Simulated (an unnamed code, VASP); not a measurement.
Ba: VASP beside the unnamed code

```
CELL_PARAMETERS angstrom
4.45449 0.00000 0.00000
-2.22724 3.85770 0.00000
0.00000 0.00000 7.27418
ATOMIC_POSITIONS crystal
Ba 0.33333 0.66667 0.25000
Ba 0.66667 0.33333 0.75000
```

Alike in both runs: task relaxation of cell and atoms; functional revPBE; k mesh 8 × 8 × 5; occupations fermi-dirac, width 0.1 eV; no spin polarisation.

|  | VASP | unnamed code |
| --- | --- | --- |
| version | VASP 6.6.1 | unnamed code |
| potentials or method | VASP PAW PBE potentials, release 64 (Ba_sv) | plane waves (420 eV) with PAW, scalar-relativistic |
| plane-wave cutoff (eV) | 600 | 420 |
| valence electrons in the cell | 20 | 20 |

The unnamed code gave:

| Quantity | Value |
| --- | --- |
| relaxed volume (Å³/atom) | 67.68 |
| relaxed length of the cell vector where the two differ most in proportion (Å) | 4.567 |

Problem. Which values does VASP return?

Solution. Relaxed volume (Å³/atom): 68.23; relaxed length of the cell vector where the two differ most in proportion (Å): 4.582.

VASP's potentials were made for PBE, not for revPBE.

Spin-orbit coupling is off throughout.
